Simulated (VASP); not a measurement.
# BeC3 (I4/mmm) in VASP: relaxation of cell and atoms with PBE

Aim: the relaxation of cell and atoms of BeC3 with PBE.

Everything below comes from runs of VASP 6.6.1. Logs are shortened: lines on timing, memory, paths and dates and some standing lists are left out, and cuts for length are marked.

**1. The cell of the first run**

It takes space group I4/mmm (No. 139, tetragonal). Conventional cell: a = 3.987 Å, b = 3.987 Å, c = 5.771 Å, α = 90.00°, β = 90.00°, γ = 90.00°. Be (site symmetry 4/mmm) has 4 C at 1.99 Å within 2.6 Å. Within 2.6 Å of C (site symmetry mmm) lie 2 Be at 1.99 Å and 2 C at 1.99 Å. C (site symmetry 4/mmm) has 4 C at 1.99 Å within 2.6 Å.

The cell was generated, and may not be a known phase.

**2. Relaxation of cell and atoms, PBE**

INCAR

```
PREC = Accurate
ENCUT = 600
EDIFF = 1E-7
ISMEAR = 0
SIGMA = 0.1
LREAL = F
LASPH = T
NELM = 120
ALGO = Normal
ISIF = 3
LWAVE = F
LCHARG = F
GGA = PE
IBRION = 2
NSW = 90
EDIFFG = -0.04
GGA_COMPAT = F
NELMIN = 4
```

KPOINTS

```
Automatic mesh
0
Gamma
  6 6 6
```

POSCAR

```
BeC3
1.0
   -1.9933663600      1.9933663600      2.8855823200
    1.9933663600     -1.9933663600      2.8855823200
    1.9933663600      1.9933663600     -2.8855823200
Be C
1 3
Direct
    0.0000000000      0.0000000000      0.0000000000
    0.5000000000      0.0000000000      0.5000000000
    0.0000000000      0.5000000000      0.5000000000
    0.5000000000      0.5000000000      0.0000000000
```

Potentials or basis: VASP PAW PBE potentials, release 64 (Be, C).

Command:

```bash
$ cat potpaw_PBE.64/Be/POTCAR potpaw_PBE.64/C/POTCAR > POTCAR
$ mpirun -np 1 vasp_std > vasp.out
```

OUTCAR:

```text
PREC = Accurate
   ENCUT = 600
   EDIFF = 1E-7
   ISMEAR = 0
   LREAL = F
   LASPH = T
   NELM = 120
   ISIF = 3
   GGA = PE
   IBRION = 2
   NSW = 90
   EDIFFG = -0.04
   NELMIN = 4

 ion  position               nearest neighbor table
   1  0.000  0.000  0.000-   2 1.99   3 1.99   3 1.99   2 1.99
   2  0.500  0.000  0.500-   1 1.99   4 1.99   4 1.99   1 1.99
   3  0.000  0.500  0.500-   1 1.99   4 1.99   1 1.99   4 1.99
   4  0.500  0.500  0.000-   2 1.99   3 1.99   2 1.99   3 1.99

  LATTYP: Found a body centered tetragonal cell.
 ALAT       =     3.9867327200
 C/A-ratio  =     1.4475925640

  Lattice vectors:

 A1 = (  -1.9933663600,   1.9933663600,   2.8855823200)
 A2 = (   1.9933663600,  -1.9933663600,   2.8855823200)
 A3 = (   1.9933663600,   1.9933663600,  -2.8855823200)

Analysis of symmetry for initial positions (statically):
=====================================================================
 Subroutine PRICEL returns:
 Original cell was already a primitive cell.

 Routine SETGRP: Setting up the symmetry group for a
 body centered tetragonal supercell.

 Subroutine GETGRP returns: Found 16 space group operations
 (whereof 16 operations were pure point group operations)
 out of a pool of 16 trial point group operations.

The static configuration has the point symmetry D_4h.

Analysis of symmetry for dynamics (positions and initial velocities):
=====================================================================
 Subroutine PRICEL returns:
 Original cell was already a primitive cell.

 Routine SETGRP: Setting up the symmetry group for a
 body centered tetragonal supercell.

 Subroutine GETGRP returns: Found 16 space group operations
 (whereof 16 operations were pure point group operations)
 out of a pool of 16 trial point group operations.

The dynamic configuration has the point symmetry D_4h.

 Subroutine INISYM returns: Found 16 space group operations
 (whereof 16 operations are pure point group operations),
 and found     1 'primitive' translations

----------------------------------------------------------------------------------------

                                     Primitive cell

  volume of cell :      45.8636

  direct lattice vectors                    reciprocal lattice vectors
    -1.993366360  1.993366360  2.885582320     0.000000000  0.250831964  0.173275251
     1.993366360 -1.993366360  2.885582320     0.250831964  0.000000000  0.173275251
     1.993366360  1.993366360 -2.885582320     0.250831964  0.250831964  0.000000000

  length of vectors
     4.034055554  4.034055554  4.034055554     0.304862243  0.304862243  0.354729966

  position of ions in fractional coordinates (direct lattice)
     0.000000000  0.000000000  0.000000000
     0.500000000  0.000000000  0.500000000
     0.000000000  0.500000000  0.500000000
     0.500000000  0.500000000  0.000000000

  ion indices of the primitive-cell ions
   primitive index   ion index
                 1           1
                 2           2
                 3           3
                 4           4

----------------------------------------------------------------------------------------

 KPOINTS: Automatic mesh

Automatic generation of k-mesh.
 Grid dimensions read from file:
 generate k-points for:    6    6    6

 Generating k-lattice:

  Cartesian coordinates                     Fractional coordinates (reciprocal lattice)
     0.000000000  0.041805327  0.028879208     0.166666667 -0.000000000  0.000000000
     0.041805327  0.000000000  0.028879208    -0.000000000  0.166666667  0.000000000
     0.041805327  0.041805327  0.000000000     0.000000000  0.000000000  0.166666667

  Length of vectors
     0.050810374  0.050810374  0.059121661

  Shift w.r.t. Gamma in fractional coordinates (k-lattice)
     0.000000000  0.000000000  0.000000000

 Subroutine IBZKPT returns following result:
 ===========================================

 Found     30 irreducible k-points:

 Following reciprocal coordinates:
            Coordinates               Weight
  0.000000  0.000000  0.000000      1.000000
  0.166667  0.000000  0.000000      8.000000
  0.333333  0.000000  0.000000      8.000000
  0.500000  0.000000  0.000000      4.000000
  0.166667  0.166667  0.000000      8.000000
  0.333333  0.166667  0.000000     16.000000
[... 16 lines left out ...]
 -0.333333 -0.333333  0.166667      8.000000
 -0.166667 -0.333333  0.166667      8.000000
 [... further k-points ...]
   k-points           NKPTS =     30   k-points in BZ     NKDIM =     30   number of bands    NBANDS=     11
   number of dos      NEDOS =    301   number of ions     NIONS =      4
   total plane-waves  NPLWV =  32768
   dimension x,y,z NGX =    32 NGY =   32 NGZ =   32
   dimension x,y,z NGXF=    64 NGYF=   64 NGZF=   64
   ions per type =               1   3
   NGX,Y,Z   is equivalent  to a cutoff of  13.19, 13.19, 13.19 a.u.
   NGXF,Y,Z  is equivalent  to a cutoff of  26.37, 26.37, 26.37 a.u.
 SYSTEM =  unknown system
   PREC   = accura    normal or accurate (medium, high low for compatibility)
   ISTART =      0    job   : 0-new  1-cont  2-samecut
   ICHARG =      2    charge: 1-file 2-atom 10-const
   ISPIN  =      1    spin polarized calculation?
   LNONCOLLINEAR =      F non collinear calculations
   LSORBIT =      F    spin-orbit coupling
   LASPH  =      T    aspherical Exc in radial PAW
   ENCUT  =  600.0 eV  44.10 Ry    6.64 a.u.   8.06  8.06  8.06*2*pi/ulx,y,z
   NELM   =    120;   NELMIN=  4; NELMDL= -5     # of ELM steps
   EDIFF  = 0.1E-06   stopping-criterion for ELM
   LREAL  =      F    real-space projection
   EDIFFG = -.4E-01   stopping-criterion for IOM
   NSW    =     90    number of steps for IOM
   IBRION =      2    ionic relax: 0-MD 1-quasi-New 2-CG
   NFREE  =      1    steps in history (QN), initial steepest desc. (CG)
   ISIF   =      3    stress and relaxation
   ISYM   =      2    0-nonsym 1-usesym 2-fastsym
   POTIM  = 0.5000    time-step for ionic-motion
   TEBEG  =    0.0;   TEEND  =   0.0 temperature during run
   PSTRESS=    0.0 pullay stress
   NELECT =      14.0000    total number of electrons
   NUPDOWN=      -1.0000    fix difference up-down
   EMIN   =  10.00;   EMAX   =-10.00  energy-range for DOS
   EFERMI =   0.00;   METHOD = LEGACY
   ISMEAR =     0;   SIGMA  =   0.10  broadening in eV -4-tet -1-fermi 0-gaus
   EFERMI_NEDOS =   21; number of points for ismear=-14 and -15
   IALGO  =     38    algorithm
   IMIX   =      4    mixing-type and parameters
     AMIX     =   0.40;   BMIX     =  1.00
     AMIX_MAG =   1.60;   BMIX_MAG =  1.00
  volume/ion in A,a.u.               =      11.47        77.38
  Fermi-wavevector in a.u.,A,eV,Ry     =   1.102288  2.083022 16.531596  1.215038
  Thomas-Fermi vector in A             =   2.238728
   LORBIT       =      0    0 simple, 1 ext, 2 COOP (PROOUT), +10 PAW based schemes
   GGA     = PE    functional components
   LHFCALC =     F    Hartree Fock is set to
   AEXX    =    0.0000 exact exchange contribution
   IVDW    =     0    specifies the selected vdW correction
   LEPSILON=     F    determine dielectric tensor
   LRPA    =     F    only Hartree local field effects (RPA)
 conjugate gradient relaxation of ions
 non-spin polarized calculation
 Gauss-broadening in eV      SIGMA  =   0.10
  energy-cutoff  :      600.00
  volume of cell :       45.86
 maximum number of plane-waves:      1556
   NGX = 17   NGY = 17   NGZ = 17

--------------------------------------- Ionic step        1  -------------------------------------------

 number of electron      14.0000000 magnetization

 Free energy of the ion-electron system (eV)
  ---------------------------------------------------
  ext. energy  EPLUGINS =         0.00000000
  ---------------------------------------------------
  free energy    TOTEN  =       -19.62279979 eV

  energy without entropy =      -19.60558374  energy(sigma->0) =      -19.61419176

 E-fermi :   2.3469     XC(G=0):  -9.8871

 val. band max:        2.3285532647   @ k =   0.3333   0.1667   0.1667
 cond. band min:       2.4537084101   @ k =   0.5000   0.3333  -0.0000
 fundamental gap:      0.1251551455
 Fermi energy:         2.3468572697

 k-point     1 :       0.0000    0.0000    0.0000
  band No.  band energies     occupation
      1     -11.2482      2.00000
      2      -4.2903      2.00000
      3      -2.3751      2.00000
      4      -2.3751      2.00000
      5      -1.6155      2.00000
      6       1.7560      2.00000
      7       1.7919      2.00000
      8       1.7919      2.00000
      9       2.2617      1.77160
     10       4.5719      0.00000
     11       8.0550      0.00000
[... 764 lines left out ...]
 k-point    24 :      -0.1667   -0.3333    0.1667
  band No.  band energies     occupation
      1      -6.6112      2.00000
      2      -2.0133      2.00000
      3       2.5125      2.00000
      4       3.6193      2.00000
      5       6.0069      2.00000
      6       8.2787      2.00000
      7       8.6879      2.00000
      8      12.3348      2.00000
      9      20.2025      0.00000
     10      22.5595      0.00000
     11      24.7414      0.00000

 [... further k-points ...]

[... ionic steps 4 to 13 ...]

--------------------------------------- Ionic step       14  -------------------------------------------

 number of electron      14.0000000 magnetization

------------------------ aborting loop because EDIFF is reached ----------------------------------------

  FORCE on cell =-STRESS in cart. coord.  units (eV):
  Direction    XX          YY          ZZ          XY          YZ          ZX
  --------------------------------------------------------------------------------------
  -------------------------------------------------------------------------------------
  Total        0.0195481      0.0195481     -0.8791759      0.0000000     -0.0000000      0.0000000
  in kB        1.2126386      1.2126386    -54.5385684      0.0000000     -0.0000000      0.0000000
  external PRESSURE =     -17.3710970 kB  Pullay stress =       0.0000000 kB
[... 61 lines left out ...]
  energy  without entropy=      -22.5694846029  energy(sigma->0) =      -22.57239572

--------------------------------------- Ionic step       16  -------------------------------------------

 number of electron      14.0000000 magnetization

 Free energy of the ion-electron system (eV)
  ---------------------------------------------------
  ext. energy  EPLUGINS =         0.00000000
  ---------------------------------------------------
  free energy    TOTEN  =       -22.57913297 eV

  energy without entropy =      -22.57169374  energy(sigma->0) =      -22.57541335

 E-fermi :   8.1516     XC(G=0): -12.6778

 val. band max:        8.1377898652   @ k =   0.5000   0.0000   0.0000
 cond. band min:       8.2218678007   @ k =  -0.3333   0.5000   0.3333
 fundamental gap:      0.0840779356
 Fermi energy:         8.1515823082

 k-point     1 :       0.0000    0.0000    0.0000
  band No.  band energies     occupation
      1     -10.2114      2.00000
      2       3.3696      2.00000
      3       3.3736      2.00000
      4       3.3736      2.00000
      5       5.1735      2.00000
      6       5.1787      2.00000
      7       5.9797      2.00000
      8       5.9823      2.00000
      9       5.9823      2.00000
     10      17.1521      0.00000
     11      18.6018      0.00000
[... 353 lines left out ...]
  FREE ENERGIE OF THE ION-ELECTRON SYSTEM (eV)
  ---------------------------------------------------
  free  energy   TOTEN  =       -22.5791329711 eV

  energy  without entropy=      -22.5716937378  energy(sigma->0) =      -22.57541335

 reached required accuracy - stopping structural energy minimisation
```

It took 3.4 min on 1 thread of Intel Xeon (Emerald Rapids), shared host; peak memory 0.19 GiB.

Results:

```
Free energy                           : -22.5791 eV
Relaxed volume                        : 6.38 Å³/atom
Relaxed cell                          : a = 3.212 Å, b = 3.212 Å, c = 3.212 Å, α = 109.46°, β = 109.46°, γ = 109.48°
Space group after relaxing (to 0.1 Å) : Im-3m (No. 229)
Pressure after relaxing               : 0.8 GPa
Band gap on the k mesh                : zero (bands 7 and 8 overlap by 3.41 eV)
```

Stress tensor (GPa, compression positive):
```
0.71 0.00 0.00
0.00 0.71 0.00
0.00 0.00 0.94
```

Final structure:
```
CELL_PARAMETERS angstrom
-1.85444 1.85444 1.85398
1.85444 -1.85444 1.85398
1.85444 1.85444 -1.85398
ATOMIC_POSITIONS crystal
Be 0.00000 0.00000 0.00000
C 0.50000 0.00000 0.50000
C 0.00000 0.50000 0.50000
C 0.50000 0.50000 0.00000
```

Caveat: the volume moved by over 15 % at a fixed basis, so the end points are rough.

The gap in the log of VASP goes by the Fermi energy; the results here count the filled bands.